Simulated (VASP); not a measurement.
# Hg (R-3m) in VASP: relaxation of cell and atoms with r2SCAN

Aim: the relaxation of cell and atoms of Hg with r2SCAN.

Program: VASP 6.6.1. These are calculated values, not measurements. Logs are shortened: lines on timing, memory, paths and dates and some standing lists are left out, and cuts for length are marked.

## 1. The cell of the first run

It takes space group R-3m (No. 166, trigonal). Conventional cell: a = 3.458 Å, b = 3.458 Å, c = 6.684 Å, α = 90.00°, β = 90.00°, γ = 120.00°. Hg (site symmetry -3m) has 12 Hg at 2.99 to 3.46 Å within 3.9 Å.

## 2. Relaxation of cell and atoms, r2SCAN

Input file POSCAR:

```
Hg
1.0
    1.7290008993      0.9982391346      2.2280000000
   -1.7290008993      0.9982391346      2.2280000000
    0.0000000000     -1.9964782693      2.2280000000
Hg
1
Direct
    1.0000000000      0.0000000000      0.0000000000
```

Input file INCAR.step1:

```
SYSTEM = Hg
ALGO = Normal ; EDIFF = 1E-5
EDIFFG = -0.005 ; ENCUT = 600
GGA = PE ; GGA_COMPAT = .FALSE.
IBRION = 2 ; ISIF = 3
ISMEAR = -1 ; LASPH = .TRUE.
LCHARG = .FALSE. ; LREAL = .FALSE.
LWAVE = .TRUE. ; NELM = 120
NELMIN = 4 ; NSW = 100
PREC = Accurate ; SIGMA = 0.1
```

Input file INCAR.step2:

```
SYSTEM = Hg
ALGO = Normal ; EDIFF = 1E-7
EDIFFG = -0.01 ; ENCUT = 600
GGA_COMPAT = .FALSE. ; IBRION = 2
ISIF = 3 ; ISMEAR = -1
ISTART = 1 ; LASPH = .TRUE.
LCHARG = .FALSE. ; LMIXTAU = .TRUE.
LREAL = .FALSE. ; LWAVE = .FALSE.
METAGGA = R2SCAN ; NELM = 120
NELMIN = 4 ; NSW = 80
PREC = Accurate ; SIGMA = 0.1
```

Input file KPOINTS:

```
k-points
0
G
  11 11 11
  0 0 0
```

Potentials or basis: VASP PAW PBE potentials, release 64 (Hg_sv_GW).

The run is started by

```console
cat potpaw_PBE.64/Hg_sv_GW/POTCAR > POTCAR
cp INCAR.step1 INCAR
mpirun -np 1 vasp_std > vasp.out
cp INCAR.step2 INCAR
mpirun -np 1 vasp_std > vasp.out
```

OUTCAR:

```text
SYSTEM = Hg
   EDIFF = 1E-7
   EDIFFG = -0.01
   ENCUT = 600
   IBRION = 2
   ISIF = 3
   ISMEAR = -1
   ISTART = 1
   LASPH = .TRUE.
   LREAL = .FALSE.
   METAGGA = R2SCAN
   NELM = 120
   NELMIN = 4
   NSW = 80
   PREC = Accurate

 ion  position               nearest neighbor table
   1  0.000  0.000  0.000-

  LATTYP: Found a trigonal (rhomboedric) cell.
 ALAT       =     2.9916399315
 COS(alpha) =     0.3319610401

  Lattice vectors:

 A1 = (   1.7290008993,   0.9982391346,   2.2280000000)
 A2 = (  -1.7290008993,   0.9982391346,   2.2280000000)
 A3 = (   0.0000000000,  -1.9964782693,   2.2280000000)

Analysis of symmetry for initial positions (statically):
=====================================================================
 Subroutine PRICEL returns:
 Original cell was already a primitive cell.

 Routine SETGRP: Setting up the symmetry group for a
 trigonal (rhombohedral) supercell.

 Subroutine GETGRP returns: Found 12 space group operations
 (whereof 12 operations were pure point group operations)
 out of a pool of 12 trial point group operations.

The static configuration has the point symmetry D_3d.

Analysis of symmetry for dynamics (positions and initial velocities):
=====================================================================
 Subroutine PRICEL returns:
 Original cell was already a primitive cell.

 Routine SETGRP: Setting up the symmetry group for a
 trigonal (rhombohedral) supercell.

 Subroutine GETGRP returns: Found 12 space group operations
 (whereof 12 operations were pure point group operations)
 out of a pool of 12 trial point group operations.

The dynamic configuration has the point symmetry D_3d.

 Subroutine INISYM returns: Found 12 space group operations
 (whereof 12 operations are pure point group operations),
 and found     1 'primitive' translations

----------------------------------------------------------------------------------------

                                     Primitive cell

  volume of cell :      23.0726

  direct lattice vectors                    reciprocal lattice vectors
     1.729000899  0.998239135  2.228000000     0.289184349  0.166960662  0.149611011
    -1.729000899  0.998239135  2.228000000    -0.289184349  0.166960662  0.149611011
     0.000000000 -1.996478269  2.228000000     0.000000000 -0.333921324  0.149611011

  length of vectors
     2.991639931  2.991639931  2.991639932     0.365905596  0.365905596  0.365905596

  position of ions in fractional coordinates (direct lattice)
     0.000000000  0.000000000  0.000000000

  ion indices of the primitive-cell ions
   primitive index   ion index
                 1           1

----------------------------------------------------------------------------------------

 KPOINTS: k-points

Automatic generation of k-mesh.
 Grid dimensions read from file:
 generate k-points for:   11   11   11

 Generating k-lattice:

  Cartesian coordinates                     Fractional coordinates (reciprocal lattice)
     0.026289486  0.015178242  0.013601001     0.090909091  0.000000000  0.000000000
    -0.026289486  0.015178242  0.013601001     0.000000000  0.090909091  0.000000000
     0.000000000 -0.030356484  0.013601001    -0.000000000 -0.000000000  0.090909091

  Length of vectors
     0.033264145  0.033264145  0.033264145

  Shift w.r.t. Gamma in fractional coordinates (k-lattice)
     0.000000000  0.000000000  0.000000000

 Subroutine IBZKPT returns following result:
 ===========================================

 Found    146 irreducible k-points:

 Following reciprocal coordinates:
            Coordinates               Weight
  0.000000  0.000000  0.000000      1.000000
  0.090909  0.000000  0.000000      6.000000
  0.181818  0.000000  0.000000      6.000000
  0.272727  0.000000  0.000000      6.000000
  0.363636  0.000000  0.000000      6.000000
  0.454545  0.000000  0.000000      6.000000
[... 16 lines left out ...]
 -0.272727  0.181818 -0.000000     12.000000
 -0.181818  0.181818  0.000000      6.000000
 [... further k-points ...]
   k-points           NKPTS =    146   k-points in BZ     NKDIM =    146   number of bands    NBANDS=     14
   number of dos      NEDOS =    301   number of ions     NIONS =      1
   total plane-waves  NPLWV =  13824
   dimension x,y,z NGX =    24 NGY =   24 NGZ =   24
   dimension x,y,z NGXF=    48 NGYF=   48 NGZF=   48
   ions per type =               1
   NGX,Y,Z   is equivalent  to a cutoff of  13.34, 13.34, 13.34 a.u.
   NGXF,Y,Z  is equivalent  to a cutoff of  26.67, 26.67, 26.67 a.u.
 SYSTEM =  Hg
   PREC   = accura    normal or accurate (medium, high low for compatibility)
   ISTART =      1    job   : 0-new  1-cont  2-samecut
   ICHARG =      0    charge: 1-file 2-atom 10-const
   ISPIN  =      1    spin polarized calculation?
   LNONCOLLINEAR =      F non collinear calculations
   LSORBIT =      F    spin-orbit coupling
   LASPH  =      T    aspherical Exc in radial PAW
   ENCUT  =  600.0 eV  44.10 Ry    6.64 a.u.   5.98  5.98  5.98*2*pi/ulx,y,z
   NELM   =    120;   NELMIN=  4; NELMDL=  0     # of ELM steps
   EDIFF  = 0.1E-06   stopping-criterion for ELM
   LREAL  =      F    real-space projection
   EDIFFG = -.1E-01   stopping-criterion for IOM
   NSW    =     80    number of steps for IOM
   IBRION =      2    ionic relax: 0-MD 1-quasi-New 2-CG
   NFREE  =      1    steps in history (QN), initial steepest desc. (CG)
   ISIF   =      3    stress and relaxation
   ISYM   =      2    0-nonsym 1-usesym 2-fastsym
   POTIM  = 0.5000    time-step for ionic-motion
   TEBEG  =    0.0;   TEEND  =   0.0 temperature during run
   PSTRESS=    0.0 pullay stress
   NELECT =      20.0000    total number of electrons
   NUPDOWN=      -1.0000    fix difference up-down
   EMIN   =  10.00;   EMAX   =-10.00  energy-range for DOS
   EFERMI =   0.00;   METHOD = LEGACY
   ISMEAR =    -1;   SIGMA  =   0.10  broadening in eV -4-tet -1-fermi 0-gaus
   EFERMI_NEDOS =   21; number of points for ismear=-14 and -15
   IALGO  =     38    algorithm
   IMIX   =      4    mixing-type and parameters
     AMIX     =   0.40;   BMIX     =  1.00
     AMIX_MAG =   1.60;   BMIX_MAG =  1.00
  volume/ion in A,a.u.               =      23.07       155.70
  Fermi-wavevector in a.u.,A,eV,Ry     =   1.560940  2.949748 33.151034  2.436532
  Thomas-Fermi vector in A             =   2.664078
   LORBIT       =      0    0 simple, 1 ext, 2 COOP (PROOUT), +10 PAW based schemes
   METAGGA = R2SCAN    functional components
   LHFCALC =     F    Hartree Fock is set to
   AEXX    =    0.0000 exact exchange contribution
   IVDW    =     0    specifies the selected vdW correction
   LEPSILON=     F    determine dielectric tensor
   LRPA    =     F    only Hartree local field effects (RPA)
 conjugate gradient relaxation of ions
 non-spin polarized calculation
  energy-cutoff  :      600.00
  volume of cell :       23.07
 maximum number of plane-waves:       787
   NGX = 11   NGY = 11   NGZ = 11

--------------------------------------- Ionic step        1  -------------------------------------------

 number of electron      19.9999992 magnetization

 Free energy of the ion-electron system (eV)
  ---------------------------------------------------
  ext. energy  EPLUGINS =         0.00000000
  ---------------------------------------------------
  free energy    TOTEN  =       -49.24142768 eV

  energy without entropy =      -49.23333829  energy(sigma->0) =      -49.23738298

 E-fermi :   6.2695     XC(G=0): -12.1659

 val. band max:        6.1818924669   @ k =  -0.3636   0.3636   0.3636
 cond. band min:       6.2702671270   @ k =  -0.1818   0.4545   0.0909
 fundamental gap:      0.0883746601
 Fermi energy:         6.2694868785

 k-point     1 :       0.0000    0.0000    0.0000
  band No.  band energies     occupation
      1    -111.3217      2.00000
      2     -59.0291      2.00000
      3     -59.0266      2.00000
      4     -59.0266      2.00000
      5      -3.4112      2.00000
      6      -2.0171      2.00000
      7      -2.0171      2.00000
      8      -0.6395      2.00000
      9      -0.4813      2.00000
     10      -0.4813      2.00000
     11      18.5189      0.00000
     12      19.1143      0.00000
     13      19.1143      0.00000
     14      24.2113      0.00000
[... 375 lines left out ...]
 k-point    24 :      -0.1818    0.1818    0.0000
  band No.  band energies     occupation
      1    -111.3206      2.00000
      2     -59.0488      2.00000
      3     -59.0423      2.00000
      4     -59.0267      2.00000
      5      -2.2229      2.00000
      6      -1.7770      2.00000
      7      -1.4620      2.00000
      8      -0.6281      2.00000
      9      -0.6177      2.00000
     10       0.0332      2.00000
     11      12.8273      0.00000
     12      14.0762      0.00000
     13      21.2070      0.00000
     14      22.6401      0.00000

 [... further k-points ...]
[... 5 lines left out ...]
  --------------------------------------------------------------------------------------
  -------------------------------------------------------------------------------------
  Total        0.6412391      0.6412391      0.5892565     -0.0000000     -0.0000000     -0.0000000
  in kB       44.5281173     44.5281173     40.9184053     -0.0000000     -0.0000000     -0.0000000
  external PRESSURE =      43.3248800 kB  Pullay stress =       0.0000000 kB
[... 230 lines left out ...]
  energy  without entropy=      -49.2681336771  energy(sigma->0) =      -49.27201184

--------------------------------------- Ionic step        8  -------------------------------------------

 number of electron      19.9999993 magnetization

 Free energy of the ion-electron system (eV)
  ---------------------------------------------------
  ext. energy  EPLUGINS =         0.00000000
  ---------------------------------------------------
  free energy    TOTEN  =       -49.27593276 eV

  energy without entropy =      -49.26810036  energy(sigma->0) =      -49.27201656

 E-fermi :   5.0580     XC(G=0): -11.4449

 val. band max:        4.9929232516   @ k =  -0.3636   0.3636   0.3636
 cond. band min:       5.1581350984   @ k =  -0.4545   0.1818   0.1818
 fundamental gap:      0.1652118467
 Fermi energy:         5.0579501317

 k-point     1 :       0.0000    0.0000    0.0000
  band No.  band energies     occupation
      1    -112.2623      2.00000
      2     -59.9782      2.00000
      3     -59.9754      2.00000
      4     -59.9754      2.00000
      5      -3.7325      2.00000
      6      -2.9015      2.00000
      7      -2.9015      2.00000
      8      -1.4833      2.00000
      9      -1.4370      2.00000
     10      -1.4370      2.00000
     11      16.7208      0.00000
     12      16.7841      0.00000
     13      16.7841      0.00000
     14      21.2746      0.00000
[... 375 lines left out ...]
 k-point    24 :      -0.1818    0.1818    0.0000
  band No.  band energies     occupation
      1    -112.2616      2.00000
      2     -59.9921      2.00000
      3     -59.9857      2.00000
      4     -59.9753      2.00000
      5      -2.9401      2.00000
      6      -2.6007      2.00000
      7      -2.2102      2.00000
      8      -1.5609      2.00000
      9      -1.5514      2.00000
     10      -1.0130      2.00000
     11      11.1707      0.00000
     12      12.2805      0.00000
     13      18.7937      0.00000
     14      21.1622      0.00000

 [... further k-points ...]
[... 5 lines left out ...]
  --------------------------------------------------------------------------------------
  -------------------------------------------------------------------------------------
  Total        0.0083713      0.0083713      0.0079350      0.0000000     -0.0000000      0.0000000
  in kB        0.5218721      0.5218721      0.4946726      0.0000000     -0.0000000      0.0000000
  external PRESSURE =       0.5128056 kB  Pullay stress =       0.0000000 kB
[... 16 lines left out ...]
  FREE ENERGIE OF THE ION-ELECTRON SYSTEM (eV)
  ---------------------------------------------------
  free  energy   TOTEN  =       -49.2759327569 eV

  energy  without entropy=      -49.2681003552  energy(sigma->0) =      -49.27201656

 reached required accuracy - stopping structural energy minimisation
```

It took 20 min on 1 thread of Intel Xeon Platinum 8488C (Sapphire Rapids), shared host; peak memory 0.23 GiB.

Results:

| Quantity | Value |
| --- | --- |
| Free energy | -49.2759 eV |
| Relaxed volume | 25.70 Å³/atom |
| Relaxed cell | a = 3.062 Å, b = 3.062 Å, c = 3.062 Å, α = 73.38°, β = 73.38°, γ = 73.38° |
| Space group after relaxing (to 0.1 Å) | R-3m (No. 166) |
| Energy gained by relaxing | 34.5 meV/atom |
| Ionic steps | 8 |
| Pressure after relaxing | 0.1 GPa |
| Band gap on the k mesh | zero (bands 10 and 11 overlap by 2.28 eV) |

The path:
```csv
step,energy change (eV),largest force (eV/Å),pressure (GPa),volume (Å³)
1,0.0000,0.0000,4.33,23.07
2,-0.0298,0.0000,0.45,25.22
3,-0.0304,0.0000,-0.02,25.62
4,-0.0319,0.0000,-0.06,25.67
5,-0.0343,0.0000,-0.13,25.81
6,-0.0344,0.0000,-0.13,25.85
7,-0.0345,0.0000,-0.15,25.86
8,-0.0345,0.0000,0.05,25.70
```

Final structure:
```
Hg
1.0
     1.82954    1.05628    2.21648
    -1.82954    1.05628    2.21648
     0.00000   -2.11257    2.21648
Hg
1
Direct
  0.00000 0.00000 0.00000
```

Caveat: the PAW data sets were made with another functional, which shifts forces and pressure a little; spin-orbit coupling is left out, which moves the levels of the heavy elements. Zero-point motion and thermal expansion aren't in these numbers.

The gap in the log of VASP goes by the Fermi energy; the results here count the filled bands.